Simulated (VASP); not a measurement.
# SnO2 (I4_1/amd) in VASP: further runs

Runs on SnO2. Level: LDA. Tasks: single point.

Everything below comes from runs of VASP 6.6.1. Logs are shortened: lines on timing, memory, paths and dates and some standing lists are left out, and cuts for length are marked.

### 1 The cell of the first run

The structure is tetragonal, space group I4_1/amd (No. 141). The conventional cell has a = 3.668 Å, b = 3.668 Å, c = 9.774 Å, α = 90.00°, β = 90.00°, γ = 90.00°. Sn (site symmetry -4m2) has 6 O at 1.89 to 1.97 Å within 2.5 Å. O (site symmetry 2mm) has 3 Sn at 1.89 to 1.97 Å and 2 O at 2.37 Å within 2.5 Å.

### 2 Single point, LDA

INCAR

```
PREC = Accurate
ENCUT = 520
EDIFF = 1E-7
ISMEAR = 0
SIGMA = 0.1
LREAL = False
LASPH = True
NELM = 80
ALGO = Normal
ISIF = 2
LWAVE = False
LCHARG = False
GGA = CA
NBANDS = 35
```

KPOINTS

```
regular mesh
0
Gamma
  8 8 8
```

POSCAR

```
SnO2
1.0
   -1.8342134854      1.8342134854      4.8871144983
    1.8342134854     -1.8342134854      4.8871144983
    1.8342134854      1.8342134854     -4.8871144983
Sn O
2 4
Direct
    0.0000000000      0.0000000000      0.0000000000
    0.7500000000      0.2500000000      0.5000000000
    0.7986281243      0.7986281243      0.0000000000
    0.2013718757      0.2013718757      0.0000000000
    0.9513718757      0.4513718757      0.5000000000
    0.5486281243      0.0486281243      0.5000000000
```

Potentials or basis: VASP PAW LDA potentials, release 64 (Sn_d, O).

The run is started by

```bash
> cat potpaw_LDA.64/Sn_d/POTCAR potpaw_LDA.64/O/POTCAR > POTCAR
> mpirun -np 1 vasp_std > vasp.out
```

OUTCAR:

```text
PREC = Accurate
   ENCUT = 520
   EDIFF = 1E-7
   ISMEAR = 0
   LREAL = False
   LASPH = True
   NELM = 80
   ISIF = 2
   GGA = CA

 ion  position               nearest neighbor table
   1  0.000  0.000  0.000-   6 1.89   5 1.89   6 1.89   5 1.89   4 1.97   3 1.97   2 3.06   2 3.06
                             2 3.06   2 3.06
   2  0.750  0.250  0.500-   3 1.89   4 1.89   3 1.89   4 1.89   5 1.97   6 1.97   1 3.06   1 3.06
                             1 3.06   1 3.06
   3  0.799  0.799  0.000-   2 1.89   2 1.89   1 1.97
   4  0.201  0.201  0.000-   2 1.89   2 1.89   1 1.97
   5  0.951  0.451  0.500-   1 1.89   1 1.89   2 1.97
   6  0.549  0.049  0.500-   1 1.89   1 1.89   2 1.97

  LATTYP: Found a body centered tetragonal cell.
 ALAT       =     3.6684269708
 C/A-ratio  =     2.6644196748

  Lattice vectors:

 A1 = (  -1.8342134854,   1.8342134854,   4.8871144983)
 A2 = (   1.8342134854,  -1.8342134854,   4.8871144983)
 A3 = (   1.8342134854,   1.8342134854,  -4.8871144983)

Analysis of symmetry for initial positions (statically):
=====================================================================
 Subroutine PRICEL returns:
 Original cell was already a primitive cell.

 Routine SETGRP: Setting up the symmetry group for a
 body centered tetragonal supercell.

 Subroutine GETGRP returns: Found 16 space group operations
 (whereof  8 operations were pure point group operations)
 out of a pool of 16 trial point group operations.

The static configuration has the point symmetry D_2d.
 The point group associated with its full space group is D_4h.

Analysis of symmetry for dynamics (positions and initial velocities):
=====================================================================
 Subroutine PRICEL returns:
 Original cell was already a primitive cell.

 Routine SETGRP: Setting up the symmetry group for a
 body centered tetragonal supercell.

 Subroutine GETGRP returns: Found 16 space group operations
 (whereof  8 operations were pure point group operations)
 out of a pool of 16 trial point group operations.

The dynamic configuration has the point symmetry D_2d.
 The point group associated with its full space group is D_4h.

 Subroutine INISYM returns: Found 16 space group operations
 (whereof  8 operations are pure point group operations),
 and found     1 'primitive' translations

----------------------------------------------------------------------------------------

                                     Primitive cell

  volume of cell :      65.7676

  direct lattice vectors                    reciprocal lattice vectors
    -1.834213485  1.834213485  4.887114498     0.000000000  0.272596404  0.102309860
     1.834213485 -1.834213485  4.887114498     0.272596404  0.000000000  0.102309860
     1.834213485  1.834213485 -4.887114498     0.272596404  0.272596404  0.000000000

  length of vectors
     5.532862400  5.532862400  5.532862400     0.291163368  0.291163368  0.385509531

  position of ions in fractional coordinates (direct lattice)
     0.000000000  0.000000000  0.000000000
     0.750000000  0.250000000  0.500000000
     0.798628124  0.798628124  0.000000000
     0.201371876  0.201371876  0.000000000
     0.951371876  0.451371876  0.500000000
     0.548628124  0.048628124  0.500000000

  ion indices of the primitive-cell ions
   primitive index   ion index
                 1           1
                 2           2
                 3           3
                 4           4
                 5           5
                 6           6

----------------------------------------------------------------------------------------

 KPOINTS: regular mesh

Automatic generation of k-mesh.
 Grid dimensions read from file:
 generate k-points for:    8    8    8

 Generating k-lattice:

  Cartesian coordinates                     Fractional coordinates (reciprocal lattice)
     0.000000000  0.034074550  0.012788732     0.125000000  0.000000000  0.000000000
     0.034074550  0.000000000  0.012788732     0.000000000  0.125000000  0.000000000
     0.034074550  0.034074550  0.000000000     0.000000000  0.000000000  0.125000000

  Length of vectors
     0.036395421  0.036395421  0.048188691

  Shift w.r.t. Gamma in fractional coordinates (k-lattice)
     0.000000000  0.000000000  0.000000000

 Subroutine IBZKPT returns following result:
 ===========================================

 Found     59 irreducible k-points:

 Following reciprocal coordinates:
            Coordinates               Weight
  0.000000  0.000000  0.000000      1.000000
  0.125000 -0.000000  0.000000      8.000000
  0.250000 -0.000000  0.000000      8.000000
  0.375000 -0.000000  0.000000      8.000000
  0.500000 -0.000000  0.000000      4.000000
  0.125000  0.125000  0.000000      8.000000
[... 16 lines left out ...]
  0.250000  0.125000  0.125000     16.000000
  0.375000  0.125000  0.125000      8.000000
 [... further k-points ...]
   k-points           NKPTS =     59   k-points in BZ     NKDIM =     59   number of bands    NBANDS=     35
   number of dos      NEDOS =    301   number of ions     NIONS =      6
   total plane-waves  NPLWV =  74088
   dimension x,y,z NGX =    42 NGY =   42 NGZ =   42
   dimension x,y,z NGXF=    84 NGYF=   84 NGZF=   84
   ions per type =               2   4
   NGX,Y,Z   is equivalent  to a cutoff of  12.62, 12.62, 12.62 a.u.
   NGXF,Y,Z  is equivalent  to a cutoff of  25.24, 25.24, 25.24 a.u.
 SYSTEM =  unknown system
   PREC   = accura    normal or accurate (medium, high low for compatibility)
   ISTART =      0    job   : 0-new  1-cont  2-samecut
   ICHARG =      2    charge: 1-file 2-atom 10-const
   ISPIN  =      1    spin polarized calculation?
   LNONCOLLINEAR =      F non collinear calculations
   LSORBIT =      F    spin-orbit coupling
   LASPH  =      T    aspherical Exc in radial PAW
   ENCUT  =  520.0 eV  38.22 Ry    6.18 a.u.  10.29 10.29 10.29*2*pi/ulx,y,z
   NELM   =     80;   NELMIN=  2; NELMDL= -5     # of ELM steps
   EDIFF  = 0.1E-06   stopping-criterion for ELM
   LREAL  =      F    real-space projection
   EDIFFG = 0.1E-05   stopping-criterion for IOM
   NSW    =      0    number of steps for IOM
   IBRION =     -1    ionic relax: 0-MD 1-quasi-New 2-CG
   NFREE  =      0    steps in history (QN), initial steepest desc. (CG)
   ISIF   =      2    stress and relaxation
   ISYM   =      2    0-nonsym 1-usesym 2-fastsym
   POTIM  = 0.5000    time-step for ionic-motion
   TEBEG  =    0.0;   TEEND  =   0.0 temperature during run
   PSTRESS=    0.0 pullay stress
   NELECT =      52.0000    total number of electrons
   NUPDOWN=      -1.0000    fix difference up-down
   EMIN   =  10.00;   EMAX   =-10.00  energy-range for DOS
   EFERMI =   0.00;   METHOD = LEGACY
   ISMEAR =     0;   SIGMA  =   0.10  broadening in eV -4-tet -1-fermi 0-gaus
   EFERMI_NEDOS =   21; number of points for ismear=-14 and -15
   IALGO  =     38    algorithm
   IMIX   =      4    mixing-type and parameters
     AMIX     =   0.40;   BMIX     =  1.00
     AMIX_MAG =   1.60;   BMIX_MAG =  1.00
  volume/ion in A,a.u.               =      10.96        73.97
  Fermi-wavevector in a.u.,A,eV,Ry     =   1.513812  2.860689 31.179462  2.291626
  Thomas-Fermi vector in A             =   2.623553
   LORBIT       =      0    0 simple, 1 ext, 2 COOP (PROOUT), +10 PAW based schemes
   GGA     = CA    functional components
   LHFCALC =     F    Hartree Fock is set to
   AEXX    =    0.0000 exact exchange contribution
   IVDW    =     0    specifies the selected vdW correction
   LEPSILON=     F    determine dielectric tensor
   LRPA    =     F    only Hartree local field effects (RPA)
 non-spin polarized calculation
 Gauss-broadening in eV      SIGMA  =   0.10
  energy-cutoff  :      520.00
  volume of cell :       65.77
 maximum number of plane-waves:      1799
 NGX is ok and might be reduce to    42
   NGX = 21   NGY = 21   NGZ = 21

 number of electron      51.9999992 magnetization

 Free energy of the ion-electron system (eV)
  ---------------------------------------------------
  ext. energy  EPLUGINS =         0.00000000
  ---------------------------------------------------
  free energy    TOTEN  =       -39.28926920 eV

  energy without entropy =      -39.28926920  energy(sigma->0) =      -39.28926920

 E-fermi :   6.8574     XC(G=0): -12.0008

 val. band max:        6.4430752362   @ k =  -0.3750   0.3750   0.0000
 cond. band min:      10.2270304637   @ k =   0.0000   0.0000   0.0000
 fundamental gap:      3.7839552275
 Fermi energy:         6.8573627760

 k-point     1 :       0.0000    0.0000    0.0000
  band No.  band energies     occupation
      1     -14.5105      2.00000
      2     -14.3464      2.00000
      3     -14.1640      2.00000
      4     -13.6576      2.00000
      5     -12.7600      2.00000
      6     -12.6942      2.00000
[... 27 lines left out ...]
     34      20.2220      0.00000
     35      20.5667      0.00000

 k-point     2 :       0.1250   -0.0000    0.0000
  band No.  band energies     occupation
      1     -14.4895      2.00000
      2     -14.2878      2.00000
      3     -14.1340      2.00000
      4     -13.5827      2.00000
      5     -12.7357      2.00000
      6     -12.7012      2.00000
[... 27 lines left out ...]
     34      19.9608      0.00000
     35      20.2614      0.00000

 k-point     3 :       0.2500   -0.0000    0.0000
  band No.  band energies     occupation
      1     -14.4447      2.00000
      2     -14.2607      2.00000
      3     -13.9342      2.00000
      4     -13.4165      2.00000
      5     -12.7172      2.00000
      6     -12.7139      2.00000
[... 27 lines left out ...]
     34      19.4215      0.00000
     35      19.7447      0.00000
[... 723 lines left out ...]
 k-point    23 :       0.2500    0.1250    0.1250
  band No.  band energies     occupation
      1     -14.1722      2.00000
      2     -13.9627      2.00000
      3     -13.6336      2.00000
      4     -13.2238      2.00000
      5     -12.8448      2.00000
      6     -12.5759      2.00000
[... 27 lines left out ...]
     34      19.0816      0.00000
     35      19.8794      0.00000

 k-point    24 :       0.3750    0.1250    0.1250
  band No.  band energies     occupation
      1     -14.1471      2.00000
      2     -13.9762      2.00000
      3     -13.5019      2.00000
      4     -13.1507      2.00000
      5     -12.8667      2.00000
      6     -12.5435      2.00000
[... 27 lines left out ...]
     34      19.0881      0.00000
     35      20.9741      0.00000

 [... further k-points ...]

------------------------ aborting loop because EDIFF is reached ----------------------------------------

  FORCE on cell =-STRESS in cart. coord.  units (eV):
  Direction    XX          YY          ZZ          XY          YZ          ZX
  --------------------------------------------------------------------------------------
  -------------------------------------------------------------------------------------
  Total       25.8299524     25.8299524     24.6108142      0.0000000      0.0000000     -0.0000000
  in kB      629.2481090    629.2481090    599.5484648      0.0000000      0.0000000     -0.0000000
  external PRESSURE =     619.3482276 kB  Pullay stress =       0.0000000 kB

 VOLUME and BASIS-vectors are now :
 -----------------------------------------------------------------------------
  energy-cutoff  :      520.00
  volume of cell :       65.77
      direct lattice vectors                 reciprocal lattice vectors
    -1.834213485  1.834213485  4.887114498     0.000000000  0.272596404  0.102309860
     1.834213485 -1.834213485  4.887114498     0.272596404  0.000000000  0.102309860
     1.834213485  1.834213485 -4.887114498     0.272596404  0.272596404  0.000000000

 POSITION                                       TOTAL-FORCE (eV/Angst)
 -----------------------------------------------------------------------------------
      0.00000      0.00000      0.00000         0.000000      0.000000      0.000000
      0.00000      1.83421      2.44356         0.000000      0.000000      0.000000
      0.00000      0.00000      7.80597         0.000000     -0.000000     -1.128782
      0.00000      0.00000      1.96825         0.000000     -0.000000      1.128782
      0.00000      1.83421      4.41181        -0.000000      0.000000      1.128782
      0.00000      1.83421      0.47530        -0.000000      0.000000     -1.128782
 -----------------------------------------------------------------------------------
    total drift:                               -0.000000     -0.000000      0.000000

  FREE ENERGIE OF THE ION-ELECTRON SYSTEM (eV)
  ---------------------------------------------------
  free  energy   TOTEN  =       -39.2892691969 eV

  energy  without entropy=      -39.2892691969  energy(sigma->0) =      -39.28926920
```

Wall time 3.4 min (1 thread of AMD EPYC 7R13 (Zen 3), shared host); peak memory 0.24 GiB.

Results:

```yaml
Free_energy: -39.2893 eV
Pressure: 61.9 GPa
Largest_force: 1.129 eV/Å
Band_gap_on_the_k_mesh: 3.78 eV (least direct gap 4.59 eV)
```

Forces on the atoms (eV/Å):
```
Sn   0.000  0.000  0.000
Sn   0.000  0.000  0.000
O    0.000  0.000 -1.129
O    0.000  0.000  1.129
O    0.000  0.000  1.129
O    0.000  0.000 -1.129
```

Levels at points of the mesh, in eV from the valence-band top:
```
           k point  band 22  band 23  band 24  band 25  band 26  band 27  band 28  band 29  band 30  band 31
(0.00, 0.00, 0.00)    -1.17    -0.99    -0.99    -0.81    -0.81     3.78     8.10     9.92    10.00    10.70
(0.50, 0.00, 0.00)    -1.58    -1.19    -1.18    -0.77    -0.28     7.28     8.13     9.03     9.73    10.31
(0.50, 0.50, 0.00)    -0.92    -0.90    -0.90    -0.18    -0.18     8.80     8.80     9.56     9.56    10.36
(0.50, 0.50, 0.50)    -2.92    -1.51    -1.51    -0.63    -0.63     6.79     6.79     7.58     7.58    13.63
```

Caveat: the cell stands under pressure; spin-orbit coupling is left out, which moves the levels of the heavy elements; forces of over 1 eV/Å act on the atoms, so gaps and moduli don't describe the material at rest.

[end of part 1 of 2]
